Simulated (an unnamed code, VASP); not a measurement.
Two plane-wave programs on ZnSiP2

Contents of INCAR:

```
ALGO = Normal
EDIFF = 1E-6
ENCUT = 500
GGA = CA
GGA_COMPAT = F
ISIF = 2
ISMEAR = 0
LASPH = T
LCHARG = F
LREAL = F
LWAVE = F
NBANDS = 36
NELM = 120
PREC = Accurate
SIGMA = 0.02
```

KPOINTS

```
k-points
0
Gamma
  8 8 8
```

POSCAR

```
ZnSiP2
1.0
   -2.7089149145      2.7089149145      5.2688227675
    2.7089149145     -2.7089149145      5.2688227675
    2.7089149145      2.7089149145     -5.2688227675
Zn Si P
2 2 4
Direct
    0.0000000000      0.0000000000      0.0000000000
    0.7500000000      0.2500000000      0.5000000000
    0.5000000000      0.5000000000      0.0000000000
    0.2500000000      0.7500000000      0.5000000000
    0.3750000000      0.3922484430      0.5172484430
    0.8750000000      0.8577515570      0.4827515570
    0.6077515570      0.1250000000      0.9827515570
    0.1422484430      0.6250000000      0.0172484430
```

Input for the unnamed code:

```yaml
crystal:
  lattice:
    - [-2.7089149145, 2.7089149145, 5.2688227675]
    - [2.7089149145, -2.7089149145, 5.2688227675]
    - [2.7089149145, 2.7089149145, -5.2688227675]
  atoms:
    - { symbol: Zn, position: [0.0, 0.0, 0.0] }
    - { symbol: Zn, position: [0.75, 0.25, 0.5] }
    - { symbol: Si, position: [0.5, 0.5, 0.0] }
    - { symbol: Si, position: [0.25, 0.75, 0.5] }
    - { symbol: P, position: [0.375, 0.392248443, 0.517248443] }
    - { symbol: P, position: [0.875, 0.857751557, 0.482751557] }
    - { symbol: P, position: [0.607751557, 0.125, 0.982751557] }
    - { symbol: P, position: [0.142248443, 0.625, 0.017248443] }
basis:
  ecutwfc: 420
kpoints:
  mp_grid: { grid: [8, 8, 8] }
  band_path:
    path:
      - [[0.0, 0.0, 0.0], [0.0, 0.0, 0.5], [0.25, 0.25, 0.25], [0.0, 0.5, 0.0], [0.0, 0.0, 0.0], [0.5, 0.5, -0.5], [0.3160851, 0.6839149, -0.3160851]]
      - [[-0.3160851, 0.3160851, 0.3160851], [0.0, 0.0, 0.0]]
      - [[0.0, 0.0, 0.5], [-0.1321702, 0.1321702, 0.5]]
      - [[0.5, 0.5, -0.1321702], [0.5, 0.5, -0.5]]
    npoints: 14
hamiltonian:
  xc: lda
scf:
  occupations: { method: gaussian, width: 0.02 }
  n_extra_bands: 20
output:
  forces: true
  stress: true
  eigenvalues: true
  populations: true
  dos: { projected: true, de: 0.02, nscf_kmesh: { grid: [12, 12, 12] } }
  bader: true
  write_density: true
  write_potential: true
  elf: true
  volumetric_format: npy
```

Alike in both runs: task single point; functional LDA; k mesh 8 × 8 × 8; occupations gaussian, width 0.02 eV; no spin polarisation.

|  | VASP | unnamed code |
| --- | --- | --- |
| version | VASP 6.6.1 | unnamed code |
| potentials or method | VASP PAW LDA potentials, release 64 (Zn, Si, P) | scalar-relativistic, plane waves, PAW |
| plane-wave cutoff (eV) | 500 | 420 |
| valence electrons in the cell | 52 | 52 |

|  | VASP | unnamed code | unnamed code less VASP |
| --- | --- | --- | --- |
| gap on the k mesh at the Fermi level (eV) | 1.23 | 1.23 | 0.000 |
| least direct gap on the mesh (eV) | 1.23 | 1.23 | 0.000 |
| pressure (GPa) | -4.7 | -4.8 | -0.11 |
| traceless stress, the component that is largest in VASP (GPa) | 0.17 | 0.18 | +0.007 |
| rms of the force components (eV/Å) | 0.054 | 0.065 | +0.0111 |

LDA's correlation is that of Perdew and Zunger in VASP and of Perdew and Wang (1992) in the unnamed code. Atom by atom the forces differ by 0.011 eV/Å (rms over components).

How long it took:

|  | unnamed code | VASP |
| --- | --- | --- |
| wall time | 164 s | not given |
| run on | 2 threads | 1 core |
| processor | Arm Neoverse V1 | AMD EPYC 9755 |
| launch command | `dft run input.yaml --threads 2 --pin off --max-ram 5120MiB --backend cpu --events-out ev --progress --plain --runs-dir out` | `mpirun -np 1 vasp_std > vasp.out` |

Each run was timed once on a shared host, so it is rough. A time includes anything else that the run computed. The unnamed code was a development build. These times show the scale of the cost.
